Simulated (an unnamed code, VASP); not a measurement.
# One calculation of AlIn2, two programs

```
Al In
1.0
    -3.63409    3.63409    2.76147
     3.63409   -3.63409    2.76147
     3.63409    3.63409   -2.76147
Al In
2 4
Direct
  0.25000 0.25000 0.00000
  0.75000 0.75000 0.00000
  0.15490 0.65490 0.80980
  0.65490 0.84510 0.50000
  0.34510 0.15490 0.50000
  0.84510 0.34510 0.19020
```

Change from the starting cell: species swapped into the MnGe2 type (I4/mcm, No. 140).

Alike in both runs: functional PBE; k mesh 10 × 10 × 10; occupations gaussian, width 0.1 eV; no spin polarisation.

The unnamed code relaxed the structure, and its values are those at the end. VASP's run is a single point on that final structure, the one shown.

```csv
,VASP,unnamed code
version,VASP 6.6.1,unnamed code
potentials or method,"VASP PAW PBE potentials, release 64 (Al, In_d)","scalar-relativistic, plane waves, PAW"
plane-wave cutoff (eV),520,420
valence electrons in the cell,58,58
```

```tsv
	VASP	unnamed code	unnamed code less VASP
gap on the k mesh at the Fermi level (eV)	none	none	-
pressure (GPa)	0.0	0.0	+0.03
```

A gap of «none» marks a metal or a gap that the smearing closes. The functional is the same, so the differences come from potentials, cutoffs and numerics.

Time and hardware:

- unnamed code: 5.5 min of wall time on 1 thread of an Intel Xeon at 2.5 GHz (Skylake/Cascade Lake), started by `dft run input.yaml --threads 1 --pin off --max-ram 2560MiB --backend cpu --events-out ev --progress --plain --runs-dir out`.

Each time is that of a single run on a host shared with other jobs, which can slow it. The unnamed code's time covers its whole relaxation, of 6 steps. The unnamed code was a development build. These times show the scale of the cost.
